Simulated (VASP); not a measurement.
Here is a VASP 6.6.1 calculation.

The input POSCAR:

```
NiF
1.0
    0.0000000000      2.3348415800      2.3348415800
    2.3348415800      0.0000000000      2.3348415800
    2.3348415800      2.3348415800      0.0000000000
Ni F
1 1
Direct
    0.0000000000      0.0000000000      0.0000000000
    0.7500000000      0.7500000000      0.7500000000
```

File INCAR.step1:

```
PREC = Accurate
ENCUT = 520
EDIFF = 1E-5
ISMEAR = 1
SIGMA = 0.1
LREAL = False
LASPH = True
NELM = 150
ALGO = Normal
ISIF = 2
LWAVE = True
LCHARG = False
ISPIN = 2
MAGMOM = 1 0
LORBIT = 11
LMAXMIX = 4
NBANDS = 20
GGA = PE
```

File INCAR.step2:

```
PREC = Accurate
ENCUT = 520
EDIFF = 1E-6
ISMEAR = 1
SIGMA = 0.1
LREAL = False
LASPH = True
NELM = 150
ALGO = Normal
ISIF = 2
LWAVE = False
LCHARG = False
ISPIN = 2
MAGMOM = 1 0
LORBIT = 11
LMAXMIX = 4
GGA = PE
LHFCALC = True
AEXX = 0.25
PRECFOCK = Normal
NBANDS = 20
ISTART = 1
```

KPOINTS

```
regular mesh
0
Gamma
  5 5 5
```

Potentials or basis: VASP PAW PBE potentials, release 64 (Ni, F).

Run with:

```bash
$ cat potpaw_PBE.64/Ni/POTCAR potpaw_PBE.64/F/POTCAR > POTCAR
$ cp INCAR.step1 INCAR
$ mpirun -np 1 vasp_std > vasp.out
$ cp INCAR.step2 INCAR
$ mpirun -np 1 vasp_std > vasp.out
```

Question: Estimate the net moment.

Answer: 1.24 μB per cell.

Question: Predict the pressure.

Answer: 4.7 GPa.

Question: Estimate the site moments.

Answer: Ni +1.26; F +0.07 μB.

Caveat: the k points lie up to 0.47 Å⁻¹ apart; the PAW data sets were made with another functional, which shifts forces and pressure a little; a cell with one magnetic atom can't hold antiferromagnetic order, which such compounds often take.

Time and hardware: the PBE0 single point behind this (2 atoms in its input) needed 32 min (wall time) on one MPI rank of Intel Xeon (Emerald Rapids). The host was shared with other jobs.
